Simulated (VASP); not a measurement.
# Mg in VASP: single point with PBEsol+D3(BJ)

Aim: the single point of Mg with PBEsol+D3(BJ).

Program: VASP 6.6.1. These are calculated values, not measurements. Logs are shortened: lines on timing, memory, paths and dates and some standing lists are left out, and cuts for length are marked.

**1. The cell of the first run**

The cell holds a slab with vacuum, 3 atoms: a = 3.117 Å, b = 3.117 Å, c = 25.082 Å, α = 90.00°, β = 90.00°, γ = 120.00°.

**2. Single point, PBEsol+D3(BJ)**

File INCAR:

```
SYSTEM = Mg
PREC     = Accurate       ! precision mode
ENCUT    = 520            ! plane-wave cutoff, eV
EDIFF    = 1E-6           ! SCF threshold, eV
ISMEAR   = 1              ! smearing method
SIGMA    = 0.1            ! smearing width, eV
LREAL    = .False.        ! projectors in reciprocal space
LASPH    = .True.         ! aspherical terms in the spheres
NELM     = 120            ! most SCF steps
ALGO     = Normal         ! electronic algorithm
ISIF     = 2              ! what is computed and relaxed
LWAVE    = .False.        ! write WAVECAR
LCHARG   = .False.        ! write CHGCAR
LDIPOL   = .True.       
IDIPOL   = 3            
DIPOL    = 0.5 0.5 0.379
GGA      = PS             ! functional
IVDW     = 12             ! dispersion correction
NBANDS   = 10             ! bands
GGA_COMPAT= .False.      
NELMDL   = -8
```

File KPOINTS:

```
Automatic mesh
0
Gamma
  12 12 1
  0 0 0
```

File POSCAR:

```
Mg
1.0
    3.1167713239      0.0000000000      0.0000000000
   -1.5583856620      2.6992031443      0.0000000000
    0.0000000000      0.0000000000     25.0818443209
Mg
3
Direct
    0.6666666667      0.3333333333      0.2790863347
    0.3333333333      0.6666666667      0.3800142621
    0.6666666667      0.3333333333      0.4786120418
```

Potentials or basis: VASP PAW PBE potentials, release 64 (Mg).

Launch:

```console
$ cat potpaw_PBE.64/Mg/POTCAR > POTCAR
$ mpirun -np 1 vasp_std > vasp.out
```

OUTCAR:

```text
SYSTEM = Mg
   PREC = Accurate
   ENCUT = 520
   EDIFF = 1E-6
   ISMEAR = 1
   LREAL = .False.
   LASPH = .True.
   NELM = 120
   ISIF = 2
   GGA = PS
   IVDW = 12
   NELMDL = -8
 IVDW          = 12

 ion  position               nearest neighbor table
   1  0.667  0.333  0.279-   2 3.11   2 3.11   2 3.11
   2  0.333  0.667  0.380-   3 3.06   3 3.06   3 3.06   1 3.11   1 3.11   1 3.11
   3  0.667  0.333  0.479-   2 3.06   2 3.06   2 3.06

  LATTYP: Found a hexagonal cell.
 ALAT       =     3.1167713239
 C/A-ratio  =     8.0473803543

  Lattice vectors:

 A1 = (   3.1167713239,   0.0000000000,   0.0000000000)
 A2 = (  -1.5583856620,   2.6992031443,   0.0000000000)
 A3 = (   0.0000000000,   0.0000000000,  25.0818443209)

Analysis of symmetry for initial positions (statically):
=====================================================================
 Subroutine PRICEL returns:
 Original cell was already a primitive cell.

 Routine SETGRP: Setting up the symmetry group for a
 hexagonal supercell.

 Subroutine GETGRP returns: Found  6 space group operations
 (whereof  6 operations were pure point group operations)
 out of a pool of 24 trial point group operations.

The static configuration has the point symmetry C_3v.

Analysis of symmetry for dynamics (positions and initial velocities):
=====================================================================
 Subroutine PRICEL returns:
 Original cell was already a primitive cell.

 Routine SETGRP: Setting up the symmetry group for a
 hexagonal supercell.

 Subroutine GETGRP returns: Found  6 space group operations
 (whereof  6 operations were pure point group operations)
 out of a pool of 24 trial point group operations.

The dynamic configuration has the point symmetry C_3v.

 Subroutine INISYM returns: Found  6 space group operations
 (whereof  6 operations are pure point group operations),
 and found     1 'primitive' translations

----------------------------------------------------------------------------------------

                                     Primitive cell

  volume of cell :     211.0085

  direct lattice vectors                    reciprocal lattice vectors
     3.116771324  0.000000000  0.000000000     0.320844841  0.185239855  0.000000000
    -1.558385662  2.699203144  0.000000000     0.000000000  0.370479711  0.000000000
     0.000000000  0.000000000 25.081844321     0.000000000  0.000000000  0.039869476

[... 93 lines left out ...]
   EFERMI =   0.00;   METHOD = LEGACY
   ISMEAR =     1;   SIGMA  =   0.10  broadening in eV -4-tet -1-fermi 0-gaus
   EFERMI_NEDOS =   21; number of points for ismear=-14 and -15
   IALGO  =     38    algorithm
   IMIX   =      4    mixing-type and parameters
     AMIX     =   0.40;   BMIX     =  1.00
     AMIX_MAG =   1.60;   BMIX_MAG =  1.00
  volume/ion in A,a.u.               =      70.34       474.65
  Fermi-wavevector in a.u.,A,eV,Ry     =   0.499680  0.944258  3.397103  0.249680
  Thomas-Fermi vector in A             =   1.507301
   LORBIT       =      0    0 simple, 1 ext, 2 COOP (PROOUT), +10 PAW based schemes
   GGA     = PS    functional components
   LHFCALC =     F    Hartree Fock is set to
   AEXX    =    0.0000 exact exchange contribution
   IVDW    =    12    specifies the selected vdW correction
   LEPSILON=     F    determine dielectric tensor
   LRPA    =     F    only Hartree local field effects (RPA)
 non-spin polarized calculation
 Methfessel and Paxton  Order N= 1 SIGMA  =   0.10
  energy-cutoff  :      520.00
  volume of cell :      211.01
 maximum number of plane-waves:      5713
 NGX is ok and might be reduce to    24

 dipolmoment           0.000000      0.000000     -0.008718 electrons x Angstroem

 number of electron       6.0000000 magnetization

 dipolmoment           0.000000      0.000000      0.000102 electrons x Angstroem

 Free energy of the ion-electron system (eV)
  ---------------------------------------------------
  ext. energy  EPLUGINS =         0.00000000
  ---------------------------------------------------
  free energy    TOTEN  =        -4.45366795 eV

  energy without entropy =       -4.45088960  energy(sigma->0) =       -4.45274184

 E-fermi :  -1.7086     XC(G=0):  -3.3574

 val. band max:       -1.7450538243   @ k =   0.3333   0.2500   0.0000
 cond. band min:      -1.6947674270   @ k =   0.3333   0.3333   0.0000
 fundamental gap:      0.0502863973
 Fermi energy:        -1.7086144110

 k-point     1 :       0.0000    0.0000    0.0000
  band No.  band energies     occupation
      1      -8.4392      2.00000
      2      -7.0479      2.00000
      3      -4.8319      2.00000
      4      -2.6092      2.00000
      5       0.0615     -0.00000
      6       1.5659      0.00000
      7       2.0278      0.00000
      8       2.8487      0.00000
      9       2.8937      0.00000
     10       4.5719      0.00000
[... 222 lines left out ...]
 k-point    19 :       0.3333    0.3333    0.0000
  band No.  band energies     occupation
      1      -1.9487      2.00356
      2      -1.9240      2.00942
      3      -1.6948      0.76811
      4      -0.9933     -0.00000
      5      -0.7011     -0.00000
      6       0.5441      0.00000
      7       1.3161      0.00000
      8       2.2675      0.00000
      9       2.3628      0.00000
     10       3.6092      0.00000

------------------------ aborting loop because EDIFF is reached ----------------------------------------

 vacuum level on the upper side and lower side of the slab       (xc-potential included)        -0.014        -0.016

 Edisp (eV)   -0.56110

 E8    (eV) :    -0.3833

  FORCE on cell =-STRESS in cart. coord.  units (eV):
  Direction    XX          YY          ZZ          XY          YZ          ZX
  --------------------------------------------------------------------------------------
  -------------------------------------------------------------------------------------
  Total      -0.43920    -0.43920     0.68426     0.00000     0.00000     0.00000
  in kB      -3.33480    -3.33480     5.19556     0.00000     0.00000     0.00000
  external pressure =       -0.49 kB  Pullay stress =        0.00 kB

 VOLUME and BASIS-vectors are now :
 -----------------------------------------------------------------------------
  energy-cutoff  :      520.00
  volume of cell :      211.01
      direct lattice vectors                 reciprocal lattice vectors
     3.116771324  0.000000000  0.000000000     0.320844841  0.185239855  0.000000000
    -1.558385662  2.699203144  0.000000000     0.000000000  0.370479711  0.000000000
     0.000000000  0.000000000 25.081844321     0.000000000  0.000000000  0.039869476

 POSITION                                       TOTAL-FORCE (eV/Angst)
 -----------------------------------------------------------------------------------
      1.55839      0.89973      7.00000        -0.000000      0.000000     -0.085949
     -0.00000      1.79947      9.53146         0.000000     -0.000000     -0.104636
      1.55839      0.89973     12.00447        -0.000000      0.000000      0.190585
 -----------------------------------------------------------------------------------
    total drift:                               -0.000000      0.000000     -0.000001

  FREE ENERGIE OF THE ION-ELECTRON SYSTEM (eV)
  ---------------------------------------------------
  free  energy   TOTEN  =        -5.0147687030 eV

  energy  without entropy=       -5.0119903548  energy(sigma->0) =       -5.01384259

 vacuum level on the upper side and lower side of the slab         2.034         2.038
```

stdout:

```text
POSCAR found type information on POSCAR Mg
 POSCAR found :  1 types and       3 ions
 scaLAPACK will be used
 -----------------------------------------------------------------------------
|                                                                             |
|                                                                             |
|     You enforced a specific xc type in the INCAR file but a different       |
|     I HOPE YOU KNOW WHAT YOU ARE DOING!                                     |
|                                                                             |
 -----------------------------------------------------------------------------

 LDA part: xc-table for (Slater+PW92), standard interpolation
 POSCAR, INCAR and KPOINTS ok, starting setup
 FFT: planning ... GRIDC
 FFT: planning ... GRID_SOFT
 FFT: planning ... GRID
 WAVECAR not read
 entering main loop
```

It took 73 s on 1 thread of Intel Xeon 8481C, shared host; peak memory 0.32 GiB.

Results:

- Free energy: -5.0148 eV
- Largest force: 0.191 eV/Å
- Band gap on the k mesh: zero (bands 3 and 4 overlap by 1.32 eV)
- Dispersion energy per atom: -0.187 eV

Forces on the atoms (eV/Å):
```
Mg   0.000  0.000 -0.086
Mg   0.000  0.000 -0.105
Mg   0.000  0.000  0.191
```

Caveat: the PAW data sets were made with another functional, which shifts forces and pressure a little.

The gap in the log of VASP goes by the Fermi energy; the results here count the filled bands.